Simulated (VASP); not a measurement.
# Ca3CdF8 (Cmmm) in VASP: single point with r2SCAN

Aim: the single point of Ca3CdF8 with r2SCAN.

Everything below comes from runs of VASP 6.6.1. Logs are shortened: lines on timing, memory, paths and dates and some standing lists are left out, and cuts for length are marked.

## Step 1: The cell of the first run

The structure is orthorhombic, space group Cmmm (No. 65). Conventional cell: a = 7.679 Å, b = 10.854 Å, c = 3.835 Å, α = 90.00°, β = 90.00°, γ = 90.00°. Ca (site symmetry 2/m) has 8 F at 2.35 Å within 3.1 Å. Within 3.1 Å of Ca (site symmetry mmm) lie 8 F at 2.35 to 2.36 Å. F (site symmetry m) has 1 Cd at 2.34 Å and 3 Ca at 2.35 to 2.36 Å and 6 F at 2.71 to 2.72 Å within 3.1 Å. Within 3.1 Å of F (site symmetry m2m) lie 2 Cd at 2.34 Å and 2 Ca at 2.35 Å and 6 F at 2.70 to 2.72 Å. F (site symmetry m2m) has 4 Ca at 2.35 Å and 6 F at 2.72 Å within 3.1 Å. Cd (site symmetry mmm) has 8 F at 2.34 Å within 3.1 Å.

## Step 2: Single point, r2SCAN

File POSCAR:

```
Ca3CdF8
1.0
    3.8394895840     -5.4268061171      0.0000000000
    3.8394895840      5.4268061171      0.0000000000
    0.0000000000      0.0000000000      3.8351427833
Ca F Cd
3 8 1
Direct
    0.0000000000      0.5000000000      0.0000000000
    0.5000000000      0.5000000000      0.5000000000
    0.5000000000      0.0000000000      0.0000000000
    0.3738459558      0.1242917425      0.5000000000
    0.1242917425      0.3738459558      0.5000000000
    0.8756615817      0.1243384183      0.0000000000
    0.6253653429      0.3746346571      0.0000000000
    0.3746346571      0.6253653429      0.0000000000
    0.1243384183      0.8756615817      0.0000000000
    0.8757082575      0.6261540442      0.5000000000
    0.6261540442      0.8757082575      0.5000000000
    0.0000000000      0.0000000000      0.5000000000
```

File INCAR.step1:

```
SYSTEM = Ca3CdF8
  PREC = Accurate
  ENCUT = 520
  ISMEAR = 0
  SIGMA = 0.01
  LREAL = .False.
  LASPH = .True.
  NELM = 100
  NBANDS = 61
  GGA = PE
  ALGO = Normal
  EDIFF = 1E-4
  LWAVE = .True.
  LCHARG = .False.
```

File INCAR.step2:

```
SYSTEM = Ca3CdF8
  PREC = Accurate
  ENCUT = 520
  EDIFF = 1E-6
  ISMEAR = 0
  SIGMA = 0.01
  LREAL = .False.
  LASPH = .True.
  NELM = 100
  ALGO = Normal
  ISIF = 2
  LWAVE = .False.
  LCHARG = .False.
  METAGGA = R2SCAN
  LMIXTAU = .True.
  NBANDS = 61
  ISTART = 1
```

File KPOINTS:

```
Automatic mesh
0
Gamma
  4 4 6
  0 0 0
```

Potentials or basis: VASP PAW PBE potentials, release 64 (Ca_sv, F, Cd).

Command:

```console
> cat potpaw_PBE.64/Ca_sv/POTCAR potpaw_PBE.64/F/POTCAR potpaw_PBE.64/Cd/POTCAR > POTCAR
> cp INCAR.step1 INCAR
> mpirun -np 1 vasp_std > vasp.out
> cp INCAR.step2 INCAR
> mpirun -np 1 vasp_std > vasp.out
```

OUTCAR:

```text
SYSTEM = Ca3CdF8
   PREC = Accurate
   ENCUT = 520
   EDIFF = 1E-6
   ISMEAR = 0
   LREAL = .False.
   LASPH = .True.
   NELM = 100
   ISIF = 2
   METAGGA = R2SCAN
   ISTART = 1

 ion  position               nearest neighbor table
   1  0.000  0.500  0.000-   7 2.35   8 2.35   5 2.35  10 2.35   5 2.35  10 2.35   9 2.35   6 2.35

   2  0.500  0.500  0.500-   7 2.35   8 2.35   7 2.35   8 2.35  10 2.36  11 2.36   4 2.36   5 2.36

   3  0.500  0.000  0.000-   7 2.35   8 2.35   4 2.35  11 2.35   4 2.35  11 2.35   9 2.35   6 2.35

   4  0.374  0.124  0.500-  12 2.34   3 2.35   3 2.35   2 2.36
   5  0.124  0.374  0.500-  12 2.34   1 2.35   1 2.35   2 2.36
   6  0.876  0.124  0.000-  12 2.34  12 2.34   1 2.35   3 2.35
   7  0.625  0.375  0.000-   1 2.35   3 2.35   2 2.35   2 2.35
   8  0.375  0.625  0.000-   1 2.35   3 2.35   2 2.35   2 2.35
   9  0.124  0.876  0.000-  12 2.34  12 2.34   1 2.35   3 2.35
  10  0.876  0.626  0.500-  12 2.34   1 2.35   1 2.35   2 2.36
  11  0.626  0.876  0.500-  12 2.34   3 2.35   3 2.35   2 2.36
  12  0.000  0.000  0.500-   4 2.34   5 2.34  10 2.34  11 2.34   6 2.34   9 2.34   6 2.34   9 2.34

  LATTYP: Found a base centered orthorhombic cell.
 ALAT       =     7.6789791680
 B/A-ratio  =     1.4134186324
 C/A-ratio  =     0.4994339351

  Lattice vectors:

 A1 = (   3.8394895840,  -5.4268061171,   0.0000000000)
 A2 = (   3.8394895840,   5.4268061171,   0.0000000000)
 A3 = (   0.0000000000,   0.0000000000,   3.8351427833)

Analysis of symmetry for initial positions (statically):
=====================================================================
 Subroutine PRICEL returns:
 Original cell was already a primitive cell.

 Routine SETGRP: Setting up the symmetry group for a
 base centered orthorhombic supercell.

 Subroutine GETGRP returns: Found  8 space group operations
 (whereof  8 operations were pure point group operations)
 out of a pool of  8 trial point group operations.

The static configuration has the point symmetry D_2h.

Analysis of symmetry for dynamics (positions and initial velocities):
=====================================================================
 Subroutine PRICEL returns:
 Original cell was already a primitive cell.

 Routine SETGRP: Setting up the symmetry group for a
 base centered orthorhombic supercell.

 Subroutine GETGRP returns: Found  8 space group operations
 (whereof  8 operations were pure point group operations)
 out of a pool of  8 trial point group operations.

The dynamic configuration has the point symmetry D_2h.

 Subroutine INISYM returns: Found  8 space group operations
 (whereof  8 operations are pure point group operations),
 and found     1 'primitive' translations

----------------------------------------------------------------------------------------

                                     Primitive cell

  volume of cell :     159.8193

  direct lattice vectors                    reciprocal lattice vectors
     3.839489584 -5.426806117  0.000000000     0.130225643 -0.092135225  0.000000000
     3.839489584  5.426806117  0.000000000     0.130225643  0.092135225  0.000000000
     0.000000000  0.000000000  3.835142783     0.000000000  0.000000000  0.260746485

  length of vectors
     6.647699218  6.647699218  3.835142783     0.159523095  0.159523095  0.260746485

  position of ions in fractional coordinates (direct lattice)
     1.000000000  0.500000000  0.000000000
     0.500000000  0.500000000  0.500000000
     0.500000000  1.000000000  0.000000000
     0.373845956  0.124291742  0.500000000
     0.124291742  0.373845956  0.500000000
     0.875661582  0.124338418  0.000000000
     0.625365343  0.374634657  0.000000000
     0.374634657  0.625365343  0.000000000
     0.124338418  0.875661582  0.000000000
     0.875708258  0.626154044  0.500000000
     0.626154044  0.875708258  0.500000000
     0.000000000  0.000000000  0.500000000

  ion indices of the primitive-cell ions
   primitive index   ion index
                 1           1
                 2           2
                 3           3
                 4           4
                 5           5
                 6           6
                 7           7
                 8           8
                 9           9
                10          10
                11          11
                12          12

----------------------------------------------------------------------------------------

 KPOINTS: Automatic mesh

Automatic generation of k-mesh.
 Grid dimensions read from file:
 generate k-points for:    4    4    6

 Generating k-lattice:

  Cartesian coordinates                     Fractional coordinates (reciprocal lattice)
     0.032556411 -0.023033806  0.000000000     0.250000000 -0.000000000  0.000000000
     0.032556411  0.023033806  0.000000000    -0.000000000  0.250000000  0.000000000
     0.000000000  0.000000000  0.043457747     0.000000000  0.000000000  0.166666667

  Length of vectors
     0.039880774  0.039880774  0.043457747

  Shift w.r.t. Gamma in fractional coordinates (k-lattice)
     0.000000000  0.000000000  0.000000000

 Subroutine IBZKPT returns following result:
 ===========================================

 Found     28 irreducible k-points:

 Following reciprocal coordinates:
            Coordinates               Weight
  0.000000  0.000000  0.000000      1.000000
  0.250000 -0.000000  0.000000      4.000000
  0.500000 -0.000000  0.000000      2.000000
  0.250000  0.250000  0.000000      2.000000
  0.500000  0.250000  0.000000      4.000000
 -0.250000  0.250000  0.000000      2.000000
[... 16 lines left out ...]
  0.250000 -0.000000  0.500000      4.000000
  0.500000 -0.000000  0.500000      2.000000
 [... further k-points ...]
   k-points           NKPTS =     28   k-points in BZ     NKDIM =     28   number of bands    NBANDS=     61
   number of dos      NEDOS =    301   number of ions     NIONS =     12
   total plane-waves  NPLWV =  75000
   dimension x,y,z NGX =    50 NGY =   50 NGZ =   30
   dimension x,y,z NGXF=   100 NGYF=  100 NGZF=   60
   ions per type =               3   8   1
   NGX,Y,Z   is equivalent  to a cutoff of  12.50, 12.50, 13.00 a.u.
   NGXF,Y,Z  is equivalent  to a cutoff of  25.01, 25.01, 26.01 a.u.
 SYSTEM =  Ca3CdF8
   PREC   = accura    normal or accurate (medium, high low for compatibility)
   ISTART =      1    job   : 0-new  1-cont  2-samecut
   ICHARG =      0    charge: 1-file 2-atom 10-const
   ISPIN  =      1    spin polarized calculation?
   LNONCOLLINEAR =      F non collinear calculations
   LSORBIT =      F    spin-orbit coupling
   LASPH  =      T    aspherical Exc in radial PAW
   ENCUT  =  520.0 eV  38.22 Ry    6.18 a.u.  12.36 12.36  7.13*2*pi/ulx,y,z
   NELM   =    100;   NELMIN=  2; NELMDL=  0     # of ELM steps
   EDIFF  = 0.1E-05   stopping-criterion for ELM
   LREAL  =      F    real-space projection
   EDIFFG = 0.1E-04   stopping-criterion for IOM
   NSW    =      0    number of steps for IOM
   IBRION =     -1    ionic relax: 0-MD 1-quasi-New 2-CG
   NFREE  =      0    steps in history (QN), initial steepest desc. (CG)
   ISIF   =      2    stress and relaxation
   ISYM   =      2    0-nonsym 1-usesym 2-fastsym
   POTIM  = 0.5000    time-step for ionic-motion
   TEBEG  =    0.0;   TEEND  =   0.0 temperature during run
   PSTRESS=    0.0 pullay stress
   NELECT =      98.0000    total number of electrons
   NUPDOWN=      -1.0000    fix difference up-down
   EMIN   =  10.00;   EMAX   =-10.00  energy-range for DOS
   EFERMI =   0.00;   METHOD = LEGACY
   ISMEAR =     0;   SIGMA  =   0.01  broadening in eV -4-tet -1-fermi 0-gaus
   EFERMI_NEDOS =   21; number of points for ismear=-14 and -15
   IALGO  =     38    algorithm
   IMIX   =      4    mixing-type and parameters
     AMIX     =   0.40;   BMIX     =  1.00
     AMIX_MAG =   1.60;   BMIX_MAG =  1.00
  volume/ion in A,a.u.               =      13.32        89.88
  Fermi-wavevector in a.u.,A,eV,Ry     =   1.390829  2.628286 26.319183  1.934405
  Thomas-Fermi vector in A             =   2.514727
   LORBIT       =      0    0 simple, 1 ext, 2 COOP (PROOUT), +10 PAW based schemes
   METAGGA = R2SCAN    functional components
   LHFCALC =     F    Hartree Fock is set to
   AEXX    =    0.0000 exact exchange contribution
   IVDW    =     0    specifies the selected vdW correction
   LEPSILON=     F    determine dielectric tensor
   LRPA    =     F    only Hartree local field effects (RPA)
 non-spin polarized calculation
 Gauss-broadening in eV      SIGMA  =   0.01
  energy-cutoff  :      520.00
  volume of cell :      159.82
 maximum number of plane-waves:      4330
 NGX is ok and might be reduce to    50
   NGX = 25   NGY = 25   NGZ = 15

 number of electron      98.0000021 magnetization

 Free energy of the ion-electron system (eV)
  ---------------------------------------------------
  ext. energy  EPLUGINS =         0.00000000
  ---------------------------------------------------
  free energy    TOTEN  =      -111.54894831 eV

  energy without entropy =     -111.54894831  energy(sigma->0) =     -111.54894831

 E-fermi :  -1.3424     XC(G=0): -10.4918

 val. band max:       -1.4900971103   @ k =   0.0000   0.0000   0.5000
 cond. band min:       4.4998429993   @ k =   0.0000   0.0000   0.0000
 fundamental gap:      5.9899401096
 Fermi energy:        -1.3424367264

 k-point     1 :       0.0000    0.0000    0.0000
  band No.  band energies     occupation
      1     -38.8465      2.00000
      2     -38.8003      2.00000
      3     -38.7960      2.00000
      4     -22.9994      2.00000
      5     -22.8762      2.00000
      6     -22.7646      2.00000
[... 53 lines left out ...]
     60       9.2573      0.00000
     61       9.4652      0.00000

 k-point     2 :       0.2500   -0.0000    0.0000
  band No.  band energies     occupation
      1     -38.8444      2.00000
      2     -38.8010      2.00000
      3     -38.7974      2.00000
      4     -22.9674      2.00000
      5     -22.9190      2.00000
      6     -22.7838      2.00000
[... 1406 lines left out ...]
      5     -22.9080      2.00000
      6     -22.8062      2.00000
[... 53 lines left out ...]
     60       9.4811      0.00000
     61       9.5716      0.00000

 [... further k-points ...]

------------------------ aborting loop because EDIFF is reached ----------------------------------------

  FORCE on cell =-STRESS in cart. coord.  units (eV):
  Direction    XX          YY          ZZ          XY          YZ          ZX
  --------------------------------------------------------------------------------------
  -------------------------------------------------------------------------------------
  Total        0.7264383      0.7269530      0.7354278     -0.0000000      0.0000000      0.0000000
  in kB        7.2824918      7.2876517      7.3726110     -0.0000000      0.0000000      0.0000000
  external PRESSURE =       7.3142515 kB  Pullay stress =       0.0000000 kB

 VOLUME and BASIS-vectors are now :
 -----------------------------------------------------------------------------
  energy-cutoff  :      520.00
  volume of cell :      159.82
      direct lattice vectors                 reciprocal lattice vectors
     3.839489584 -5.426806117  0.000000000     0.130225643 -0.092135225  0.000000000
     3.839489584  5.426806117  0.000000000     0.130225643  0.092135225  0.000000000
     0.000000000  0.000000000  3.835142783     0.000000000  0.000000000  0.260746485

 POSITION                                       TOTAL-FORCE (eV/Angst)
 -----------------------------------------------------------------------------------
      1.91974      2.71340      0.00000         0.000000      0.000000     -0.000000
      3.83949      0.00000      1.91757         0.000000      0.000000     -0.000000
      1.91974     -2.71340      0.00000         0.000000      0.000000     -0.000000
      1.91259     -1.35428      1.91757         0.011541     -0.006021      0.000000
      1.91259      1.35428      1.91757         0.011541      0.006021      0.000000
      3.83949     -4.07729      0.00000         0.000000      0.015224     -0.000000
      3.83949     -1.36067      0.00000         0.000000     -0.000664      0.000000
      3.83949      1.36067      0.00000         0.000000      0.000664     -0.000000
      3.83949      4.07729      0.00000         0.000000     -0.015224      0.000000
      5.76638     -1.35428      1.91757        -0.011541     -0.006021     -0.000000
      5.76638      1.35428      1.91757        -0.011541      0.006021     -0.000000
      0.00000      0.00000      1.91757         0.000000      0.000000     -0.000000
 -----------------------------------------------------------------------------------
    total drift:                               -0.000000     -0.000000     -0.000000

  FREE ENERGIE OF THE ION-ELECTRON SYSTEM (eV)
  ---------------------------------------------------
  free  energy   TOTEN  =      -111.5489483057 eV

  energy  without entropy=     -111.5489483057  energy(sigma->0) =     -111.54894831
```

It took 42 min on 1 thread of Intel Xeon 8259CL, shared host; peak memory 0.43 GiB.

Results:

| Item | Value |
| --- | --- |
| Free energy | -111.5489 eV |
| Pressure | 0.7 GPa |
| Largest force | 0.015 eV/Å |
| Band gap on the k mesh | 5.99 eV (least direct gap 6.05 eV) |

Forces in eV/Å, atoms in the order of the input:
```
Ca   0.000  0.000  0.000
Ca   0.000  0.000  0.000
Ca   0.000  0.000  0.000
F    0.012 -0.006  0.000
F    0.012  0.006  0.000
F    0.000  0.015  0.000
F    0.000 -0.001  0.000
F    0.000  0.001  0.000
F    0.000 -0.015  0.000
F   -0.012 -0.006  0.000
F   -0.012  0.006  0.000
Cd   0.000  0.000  0.000
```

Levels at points of the mesh, in eV from the valence-band top:
```tsv
k point	band 45	band 46	band 47	band 48	band 49	band 50	band 51	band 52	band 53	band 54
(0.00, 0.00, 0.00)	-0.50	-0.50	-0.24	-0.21	-0.06	5.99	8.84	9.94	9.95	10.10
(0.50, 0.00, 0.00)	-0.67	-0.63	-0.40	-0.24	-0.10	6.70	8.77	9.04	9.45	9.97
(0.50, 0.50, 0.00)	-0.53	-0.48	-0.44	-0.06	-0.05	6.92	8.80	9.18	9.42	9.99
(0.00, 0.00, 0.50)	-0.47	-0.31	-0.30	-0.21	0.00	8.18	8.95	9.16	9.38	9.97
(0.50, 0.00, 0.50)	-0.62	-0.59	-0.38	-0.14	-0.11	8.33	9.01	9.03	9.35	9.91
(0.50, 0.50, 0.50)	-0.33	-0.22	-0.21	-0.20	-0.04	8.05	9.02	9.03	10.10	10.11
```

Caveat: the PAW data sets were made with another functional, which shifts forces and pressure a little. A k mesh can miss the band edges.
